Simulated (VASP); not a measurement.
## CuO: single point with PBE+U

CuO:

```
CELL_PARAMETERS angstrom
2.55255 0.00000 0.00000
0.00000 2.55255 0.00000
0.00000 0.00000 2.55255
ATOMIC_POSITIONS crystal
Cu 0.00000 0.00000 0.00000
O 0.50000 0.50000 0.50000
```

```yaml
Program: VASP 6.6.1
Task: single point
Functional: PBE
Potentials_or_basis: VASP PAW PBE potentials, release 64 (Cu, O)
Cutoff: 600 eV
k_mesh: 7 × 7 × 7
Occupations: gaussian, width 0.05 eV
Spin: collinear spin
Starting_moments: "[1.0, 0.0] μB"
Hubbard_terms: Cu d U = 1.0 eV
Dipole_correction: no
Further_INCAR_settings: ALGO = Normal; EDIFF = 1e-06; NBANDS = 20
```

```
Pressure                                              : 22.2 GPa
Band gap on the k mesh                                : zero (filled and empty bands overlap)
Net moment                                            : 1.00 μB per cell
Site moments                                          : Cu +0.46; O +0.50 μB
Valence electrons inside the program's atomic spheres : Cu 9.88; O 4.91
```

Levels at points of the mesh, in eV from the Fermi level:
Spin up:
| k point | band 6 | band 7 | band 8 | band 9 | band 10 | band 11 | band 12 | band 13 |
| --- | --- | --- | --- | --- | --- | --- | --- | --- |
| (0.00, 0.00, 0.00) | -2.51 | -2.23 | -2.23 | -2.23 | 1.26 | 16.11 | 16.11 | 21.01 |
Spin down:
| k point | band 6 | band 7 | band 8 | band 9 | band 10 | band 11 |
| --- | --- | --- | --- | --- | --- | --- |
| (0.00, 0.00, 0.00) | -1.62 | -1.38 | -1.38 | -1.38 | 1.54 | 16.17 |

Eigenvalues of the final occupation matrices:
```csv
site,spin,trace,eigenvalues
site 1 d,1,4.87,0.95 0.95 0.99 0.99 0.99
site 1 d,2,4.38,0.83 0.83 0.83 0.95 0.95
```

Wall time 28 s on 1 thread of Intel Xeon 8481C, on a shared host, peak memory 0.14 GiB.

Caveat: the cell stands under pressure; a cell with one magnetic atom can't hold antiferromagnetic order, which such compounds often take.
